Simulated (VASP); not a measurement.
Runs of VASP 6.6.1 on Ga. The structure is that of space group P6_3/mmc (No. 194), or close to it. The cells are those of the table. This isn't the form of Ga at room conditions, which is orthorhombic.

| task | cell | gap on the mesh (eV) | pressure (GPa) |
| --- | --- | --- | --- |
| single point | a = 2.620, b = 2.620, c = 4.375 Å, angles 90.0, 90.0, 120.0°, 2 atoms | none | (a) |
| single point | a = 2.914, b = 2.914, c = 4.845 Å, angles 90.0, 90.0, 120.0°, 2 atoms | none | 0.1 |
| relaxation of cell and atoms | relaxed to 40 GPa from a = 2.770, b = 2.770, c = 4.523 Å, angles 90.0, 90.0, 120.0°, 2 atoms | none | 40.1 |
| relaxation of cell and atoms | relaxed to 60 GPa from a = 2.770, b = 2.770, c = 4.523 Å, angles 90.0, 90.0, 120.0°, 2 atoms | none | 60.0 |
| single point | a = 2.717, b = 2.717, c = 4.541 Å, angles 90.0, 90.0, 120.0°, 2 atoms | none | 20.2 |

Alike in all rows: level PBEsol; potentials or basis VASP PAW PBE potentials, release 64 (Ga_d); no spin polarisation; k mesh 10 × 10 × 6; cutoff (eV) 500; smearing fermi-dirac 0.1 eV.

Task: Estimate the missing entries.

Result: (a) 40.3.

Caveats: the PAW data sets were made with another functional, which shifts forces and pressure a little; the cell stands under pressure (at least some runs); the cell is relaxed towards a set pressure, so the run minimises the enthalpy, not the energy (at least some runs).

A k mesh can miss the band edges, and the runs leave out spin-orbit coupling on Ga.

A gap of «none» marks levels without a gap at the run's occupations.

Wall time of the runs with 2 atoms in the input: PBEsol single point (3 runs), 19 to 29 s each; PBEsol cell relaxation (2 runs), 2.7 to 3.2 min each. They ran on one MPI rank of Intel Xeon (Emerald Rapids) or Intel Xeon 8481C. Launch command: `mpirun -np 1 vasp_std > vasp.out`. Each time covers all that its run computed. The hosts were shared with other jobs.
